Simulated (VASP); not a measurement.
# InGaP2: single point with r2SCAN

Crystal: InGaP2.

```xyz
4
Lattice="4.0440 0.0000 0.0000 0.0000 4.0440 0.0000 0.0000 0.0000 5.7692" Properties=species:S:1:pos:R:3 pbc="T T T"
Ga    0.0000    0.0000    0.0000
P     0.0000    2.0220    1.3191
P     2.0220    0.0000    4.4501
In    2.0220    2.0220    2.8846
```

This cell differs from its parent crystal: volume changed by +3%.

```yaml
Program: VASP 6.6.1
Task: single point
Functional: r2SCAN
Potentials_or_basis: VASP PAW PBE potentials, release 64 (Ga_d, P, In_d)
Cutoff: 550 eV
k_mesh: 6 × 6 × 4
Occupations: gaussian, width 0.01 eV
Spin: no spin polarisation
Dipole_correction: no
Further_INCAR_settings: ALGO = Normal; EDIFF = 1e-06; NBANDS = 26
```

| Quantity | Value |
| --- | --- |
| Pressure | -2.2 GPa |
| Largest force | 0.038 eV/Å |
| Band gap on the k mesh | 1.17 eV, direct |

Forces in eV/Å, atoms in the order of the input:
```
Ga   0.000  0.000  0.000
P    0.000  0.000  0.038
P    0.000  0.000 -0.038
In   0.000  0.000  0.000
```

Levels at points of the mesh, in eV from the valence-band top:
```csv
k point,band 15,band 16,band 17,band 18,band 19,band 20,band 21,band 22
"(0.00, 0.00, 0.00)",-2.56,-0.18,0.00,0.00,1.17,2.05,2.38,4.29
"(0.50, 0.00, 0.00)",-3.24,-2.95,-1.49,-0.81,2.71,3.91,5.24,5.55
"(0.50, 0.50, 0.00)",-2.70,-2.51,-2.51,-2.31,1.96,1.96,2.10,2.45
"(0.00, 0.00, 0.50)",-1.93,-1.93,-1.18,-1.18,2.39,2.48,3.62,3.98
"(0.50, 0.00, 0.50)",-1.45,-1.11,-1.07,-0.71,1.44,1.99,4.67,5.04
"(0.50, 0.50, 0.50)",-3.29,-3.20,-3.12,-3.12,4.71,4.73,4.73,4.80
```

Wall time 110 s on 1 thread of Intel(R) Xeon(R) 6975P-C (Granite Rapids) (shared host), peak memory 0.27 GiB.

Caveat: the PAW data sets were made with another functional, which shifts forces and pressure a little; spin-orbit coupling is left out, which moves the levels of the heavy elements. A k mesh can miss the band edges.
